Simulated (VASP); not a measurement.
# Al (Fm-3m) in VASP: notebook

The runs below take Al through relaxation of cell and atoms, single point, with LDA.

Everything below comes from runs of VASP 6.6.1. Logs are shortened: lines on timing, memory, paths and dates and some standing lists are left out, and cuts for length are marked.

## 1. The cell of the first run

Symmetry: Fm-3m, No. 225, cubic system. The conventional cell has a = 4.050 Å, b = 4.050 Å, c = 4.050 Å, α = 90.00°, β = 90.00°, γ = 90.00°. Al (site symmetry m-3m) has 12 Al at 2.86 Å within 3.8 Å.

## 2. Relaxation of cell and atoms, LDA

INCAR

```
SYSTEM = Al
ALGO = Normal
EDIFF = 1E-7
EDIFFG = -0.005
ENCUT = 500
GGA = CA
GGA_COMPAT = .False.
IBRION = 2
ISIF = 3
ISMEAR = 1
LASPH = .True.
LCHARG = .False.
LREAL = .False.
LWAVE = .False.
NELM = 120
NELMIN = 4
NSW = 60
PREC = Accurate
SIGMA = 0.1
```

KPOINTS

```
k-points
0
Gamma
  23 23 23
  0 0 0
```

POSCAR

```
Al
1.0
    0.0000000000      2.0250000000      2.0250000000
    2.0250000000      0.0000000000      2.0250000000
    2.0250000000      2.0250000000      0.0000000000
Al
1
Direct
    0.0000000000      0.0000000000      0.0000000000
```

Potentials or basis: VASP PAW LDA potentials, release 64 (Al).

Launch:

```console
> cat potpaw_LDA.64/Al/POTCAR > POTCAR
> mpirun -np 1 vasp_std > vasp.out
```

OUTCAR:

```text
SYSTEM = Al
   EDIFF = 1E-7
   EDIFFG = -0.005
   ENCUT = 500
   GGA = CA
   IBRION = 2
   ISIF = 3
   ISMEAR = 1
   LASPH = .True.
   LREAL = .False.
   NELM = 120
   NELMIN = 4
   NSW = 60
   PREC = Accurate

 ion  position               nearest neighbor table
   1  0.000  0.000  0.000-

  LATTYP: Found a face centered cubic cell.
 ALAT       =     4.0500000000

  Lattice vectors:

 A1 = (   0.0000000000,   2.0250000000,   2.0250000000)
 A2 = (   2.0250000000,   0.0000000000,   2.0250000000)
 A3 = (   2.0250000000,   2.0250000000,   0.0000000000)

Analysis of symmetry for initial positions (statically):
=====================================================================
 Subroutine PRICEL returns:
 Original cell was already a primitive cell.

 Routine SETGRP: Setting up the symmetry group for a
 face centered cubic supercell.

 Subroutine GETGRP returns: Found 48 space group operations
 (whereof 48 operations were pure point group operations)
 out of a pool of 48 trial point group operations.

The static configuration has the point symmetry O_h .

Analysis of symmetry for dynamics (positions and initial velocities):
=====================================================================
 Subroutine PRICEL returns:
 Original cell was already a primitive cell.

 Routine SETGRP: Setting up the symmetry group for a
 face centered cubic supercell.

 Subroutine GETGRP returns: Found 48 space group operations
 (whereof 48 operations were pure point group operations)
 out of a pool of 48 trial point group operations.

The dynamic configuration has the point symmetry O_h .

 Subroutine INISYM returns: Found 48 space group operations
 (whereof 48 operations are pure point group operations),
 and found     1 'primitive' translations

----------------------------------------------------------------------------------------

                                     Primitive cell

  volume of cell :      16.6075

  direct lattice vectors                    reciprocal lattice vectors
     0.000000000  2.025000000  2.025000000    -0.246913580  0.246913580  0.246913580
[... 91 lines left out ...]
   ISYM   =      2    0-nonsym 1-usesym 2-fastsym
   POTIM  = 0.5000    time-step for ionic-motion
   TEBEG  =    0.0;   TEEND  =   0.0 temperature during run
   PSTRESS=    0.0 pullay stress
   NELECT =       3.0000    total number of electrons
   NUPDOWN=      -1.0000    fix difference up-down
   EMIN   =  10.00;   EMAX   =-10.00  energy-range for DOS
   EFERMI =   0.00;   METHOD = LEGACY
   ISMEAR =     1;   SIGMA  =   0.10  broadening in eV -4-tet -1-fermi 0-gaus
   EFERMI_NEDOS =   21; number of points for ismear=-14 and -15
   IALGO  =     38    algorithm
   IMIX   =      4    mixing-type and parameters
     AMIX     =   0.40;   BMIX     =  1.00
     AMIX_MAG =   1.60;   BMIX_MAG =  1.00
  volume/ion in A,a.u.               =      16.61       112.07
  Fermi-wavevector in a.u.,A,eV,Ry     =   0.925437  1.748822 11.652489  0.856434
  Thomas-Fermi vector in A             =   2.051291
   LORBIT       =      0    0 simple, 1 ext, 2 COOP (PROOUT), +10 PAW based schemes
   GGA     = CA    functional components
   LHFCALC =     F    Hartree Fock is set to
   AEXX    =    0.0000 exact exchange contribution
   IVDW    =     0    specifies the selected vdW correction
   LEPSILON=     F    determine dielectric tensor
   LRPA    =     F    only Hartree local field effects (RPA)
 conjugate gradient relaxation of ions
 non-spin polarized calculation
 Methfessel and Paxton  Order N= 1 SIGMA  =   0.10
  energy-cutoff  :      500.00
  volume of cell :       16.61
 maximum number of plane-waves:       444
 NGX is ok and might be reduce to    24

--------------------------------------- Ionic step        1  -------------------------------------------

 number of electron       3.0000000 magnetization

 Free energy of the ion-electron system (eV)
  ---------------------------------------------------
  ext. energy  EPLUGINS =         0.00000000
  ---------------------------------------------------
  free energy    TOTEN  =        -4.18133088 eV

  energy without entropy =       -4.18135641  energy(sigma->0) =       -4.18133939

------------------------ aborting loop because EDIFF is reached ----------------------------------------

  FORCE on cell =-STRESS in cart. coord.  units (eV):
  Direction    XX          YY          ZZ          XY          YZ          ZX
  --------------------------------------------------------------------------------------
  -------------------------------------------------------------------------------------
  Total       -0.3832010     -0.3832010     -0.3832010      0.0000000      0.0000000      0.0000000
  in kB      -36.9685218    -36.9685218    -36.9685218      0.0000000      0.0000000      0.0000000
  external PRESSURE =     -36.9685218 kB  Pullay stress =       0.0000000 kB
[... 57 lines left out ...]
--------------------------------------- Ionic step        3  -------------------------------------------

 number of electron       3.0000000 magnetization

 Free energy of the ion-electron system (eV)
  ---------------------------------------------------
  ext. energy  EPLUGINS =         0.00000000
  ---------------------------------------------------
  free energy    TOTEN  =        -4.19098787 eV

  energy without entropy =       -4.19133052  energy(sigma->0) =       -4.19110208

 E-fermi :   8.2364     XC(G=0): -10.5028

 val. band max:        8.2341711280   @ k =  -0.3043   0.4783   0.1739
 cond. band min:       8.2543616167   @ k =   0.3478   0.0000   0.0000
 fundamental gap:      0.0201904887
 Fermi energy:         8.2363697056

 k-point     1 :       0.0000    0.0000    0.0000
  band No.  band energies     occupation
      1      -3.1558      2.00000
      2      21.0461      0.00000
      3      21.0461      0.00000
      4      21.0461      0.00000
      5      22.6985      0.00000
[... 177 lines left out ...]
 k-point    24 :      -0.4783    0.0435    0.0000
  band No.  band energies     occupation
      1       3.4654      2.00000
      2       3.9362      2.00000
      3      18.5789      0.00000
      4      19.0821      0.00000
      5      20.3756      0.00000

 [... further k-points ...]

------------------------ aborting loop because EDIFF is reached ----------------------------------------

  FORCE on cell =-STRESS in cart. coord.  units (eV):
  Direction    XX          YY          ZZ          XY          YZ          ZX
  --------------------------------------------------------------------------------------
  -------------------------------------------------------------------------------------
  Total        0.0006272      0.0006272      0.0006272      0.0000000      0.0000000      0.0000000
  in kB        0.0635599      0.0635599      0.0635599      0.0000000      0.0000000      0.0000000
  external PRESSURE =       0.0635599 kB  Pullay stress =       0.0000000 kB
[... 16 lines left out ...]
  FREE ENERGIE OF THE ION-ELECTRON SYSTEM (eV)
  ---------------------------------------------------
  free  energy   TOTEN  =        -4.1909878662 eV

  energy  without entropy=       -4.1913305186  energy(sigma->0) =       -4.19110208

 reached required accuracy - stopping structural energy minimisation
```

OSZICAR:

```text
N       E                     dE             d eps       ncg     rms          rms(c)
DAV:   1    -0.206370233197E+01   -0.20637E+01   -0.86861E+02  3960   0.320E+02
DAV:   2    -0.419217014577E+01   -0.21285E+01   -0.19553E+01  4730   0.307E+01
DAV:   3    -0.421011297514E+01   -0.17943E-01   -0.17607E-01  4830   0.322E+00
[... 16 lines left out ...]
       N       E                     dE             d eps       ncg     rms          rms(c)
DAV:   1    -0.419100910216E+01   -0.21734E-03   -0.22393E-03  4555   0.300E-01    0.386E-02
DAV:   2    -0.419099644298E+01    0.12659E-04   -0.13523E-05  3965   0.320E-02    0.151E-02
DAV:   3    -0.419098826074E+01    0.81822E-05   -0.32726E-06  4685   0.108E-02    0.438E-03
DAV:   4    -0.419098786689E+01    0.39385E-06   -0.20514E-07  4400   0.273E-03    0.286E-03
DAV:   5    -0.419098786622E+01    0.67072E-09   -0.14705E-09  2120   0.402E-04
   3 F= -.41909879E+01 E0= -.41911021E+01  d E =-.965698E-02
```

CONTCAR:

```text
Al
   1.00000000000000
    -0.0000000000000000    1.9920405758492792    1.9920405758492792
     1.9920405758492792    0.0000000000000000    1.9920405758492792
     1.9920405758492792    1.9920405758492792    0.0000000000000000
  Al
     1
Direct
     0.0000000000000000    0.0000000000000000    0.0000000000000000

  0.00000000E+00  0.00000000E+00  0.00000000E+00
```

It took 30 s on 1 thread of Intel Xeon (Emerald Rapids), shared host; peak memory 0.15 GiB.

What came out:

| Item | Value |
| --- | --- |
| Free energy | -4.1910 eV |
| Relaxed volume | 15.81 Å³/atom |
| Relaxed cell | a = 2.817 Å, b = 2.817 Å, c = 2.817 Å, α = 60.00°, β = 60.00°, γ = 60.00° |
| Space group after relaxing (to 0.1 Å) | Fm-3m (No. 225) |
| Energy gained by relaxing | 9.7 meV/atom |
| Ionic steps | 3 |
| Pressure after relaxing | 0.0 GPa |
| Band gap on the k mesh | zero (an odd number of electrons rules out a gap without spin polarisation) |

The path:
```tsv
step	energy change (eV)	largest force (eV/Å)	pressure (GPa)	volume (Å³)
1	0.0000	0.0000	-3.70	16.61
2	-0.0095	0.0000	0.59	15.70
3	-0.0097	0.0000	0.01	15.81
```

Final structure:
```cif
data_structure
_symmetry_space_group_name_H-M 'P 1'
_symmetry_Int_Tables_number 1
_cell_length_a 2.8172
_cell_length_b 2.8172
_cell_length_c 2.8172
_cell_angle_alpha 60.000
_cell_angle_beta 60.000
_cell_angle_gamma 60.000
_cell_volume 15.81
loop_
_atom_site_label
_atom_site_type_symbol
_atom_site_fract_x
_atom_site_fract_y
_atom_site_fract_z
_atom_site_occupancy
Al1 Al 0.00000 0.00000 0.00000 1
```

## 3. Single point, LDA

This run uses another cell than the first one, of 15.79 Å³/atom.

INCAR

```
PREC = Accurate
ENCUT = 500
EDIFF = 1E-6
ISMEAR = 1
SIGMA = 0.1
LREAL = F
LASPH = T
NELM = 120
ALGO = Normal
ISIF = 2
LWAVE = F
LCHARG = F
GGA = CA
NBANDS = 8
GGA_COMPAT = F
```

KPOINTS

```
Automatic mesh
0
Gamma
  35 35 35
```

POSCAR

```
Al
1.0
    0.0000000000      1.9913261150      1.9913261150
    1.9913261150      0.0000000000      1.9913261150
    1.9913261150      1.9913261150      0.0000000000
Al
1
Direct
    0.0000000000      0.0000000000      0.0000000000
```

Potentials or basis: VASP PAW LDA potentials, release 64 (Al).

Launch:

```console
> cat potpaw_LDA.64/Al/POTCAR > POTCAR
> mpirun -np 1 vasp_std > vasp.out
```

It took 77 s on 1 thread of Intel Xeon (Emerald Rapids), shared host; peak memory 0.22 GiB.

The run converged. Its results:

* Free energy: -4.1920 eV
* Pressure: 0.1 GPa
* Band gap on the k mesh: zero (an odd number of electrons rules out a gap without spin polarisation)

Levels at points of the mesh, in eV from the Fermi level:
```csv
k point,band 1,band 2,band 3,band 4,band 5,band 6
"(0.00, 0.00, 0.00)",-11.43,12.79,12.79,12.79,14.45,14.45
```

The gap in the log of VASP goes by the Fermi energy; the results here count the filled bands.